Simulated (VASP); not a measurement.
Here is a VASP 6.6.1 calculation.

File INCAR:

```
SYSTEM = Sn3TeO2
ALGO = Normal
EDIFF = 1E-6
ENCUT = 520
GGA = PE
ISIF = 2
ISMEAR = 0
LASPH = .TRUE.
LCHARG = .FALSE.
LREAL = .FALSE.
LWAVE = .FALSE.
NBANDS = 39
NELM = 80
PREC = Accurate
SIGMA = 0.1
```

The input KPOINTS:

```
k-points
0
G
  6 6 4
  0 0 0
```

File POSCAR:

```
Sn3TeO2
1.0
    7.4421478205      0.0000000000      0.0000000000
   -3.7210739102      6.4450890712      0.0000000000
    0.0000000000      0.0000000000      3.1372968462
Sn Te O
3 1 2
Direct
    0.5000000000      0.0000000000      0.0000000000
    0.0000000000      0.5000000000      0.0000000000
    0.5000000000      0.5000000000      0.0000000000
    0.0000000000      0.0000000000      0.5000000000
    0.3333333333      0.6666666667      0.0000000000
    0.6666666667      0.3333333333      0.0000000000
```

Potentials or basis: VASP PAW PBE potentials, release 64 (Sn_d, Te, O).

Launch:

```sh
$ cat potpaw_PBE.64/Sn_d/POTCAR potpaw_PBE.64/Te/POTCAR potpaw_PBE.64/O/POTCAR > POTCAR
$ mpirun -np 1 vasp_std > vasp.out
```

Task: What does it give for the band gap on the k mesh?

Result: Zero (bands 30 and 31 overlap by 2.05 eV).

Task: Estimate the pressure.

Result: 0.1 GPa.

Stress tensor (GPa, compression positive):
```
 0.23  0.00  0.00
 0.00  0.23  0.00
 0.00  0.00 -0.03
```

Caveat: the k points lie up to 0.50 Å⁻¹ apart, too coarse for converged energies and pressures of a metal; spin-orbit coupling is left out, which moves the levels of the heavy elements.

The PBE single point behind this (6 atoms in its input) took 75 s on one MPI rank of Intel Xeon Platinum 8488C (Sapphire Rapids). The host was shared with other jobs.
